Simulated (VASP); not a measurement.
A run of VASP 6.6.1 is set up as follows.

INCAR

```
SYSTEM = MnS
  ALGO = Normal
  EDIFF = 1E-6
  ENCUT = 500
  GGA = CA
  GGA_COMPAT = .FALSE.
  ISIF = 2
  ISMEAR = -1
  LASPH = .TRUE.
  LCHARG = .FALSE.
  LMAXMIX = 4
  LORBIT = 11
  LORBMOM = .TRUE.
  LREAL = .FALSE.
  LSORBIT = .TRUE.
  LWAVE = .FALSE.
  MAGMOM = 0 0 4 0 0 0
  NBANDS = 31
  NELM = 200
  PREC = Accurate
  SIGMA = 0.15
```

KPOINTS

```
k-points
0
G
  6 6 6
  0 0 0
```

POSCAR

```
MnS
1.0
    3.0990400000      0.0000000000      0.0000000000
    0.0000000000      3.0990400000      0.0000000000
    0.0000000000      0.0000000000      3.0990400000
Mn S
1 1
Direct
    0.5000000000      0.5000000000      0.5000000000
    0.0000000000      0.0000000000      0.0000000000
```

Potentials or basis: VASP PAW LDA potentials, release 64 (Mn_pv, S).

Launch:

```console
$ cat potpaw_LDA.64/Mn_pv/POTCAR potpaw_LDA.64/S/POTCAR > POTCAR
$ mpirun -np 1 vasp_ncl > vasp.out
```

**Question.** What does it give for the net moment?

**Answer.** 3.26 μB per cell.

**Question.** Predict the pressure.

**Answer.** -17.5 GPa.

Moments on the atoms (μB; x, y, z):
```
Mn   0.00  0.00  3.20
S    0.00  0.00 -0.08
```

Caveat: the cell stands under tension; a cell with one magnetic atom can't hold antiferromagnetic order, which such compounds often take.

Timing: the LDA single point with spin-orbit coupling behind this (2 atoms in its input) took 99 s of wall time on one MPI rank of Intel Xeon 8481C. The host was shared with other jobs.
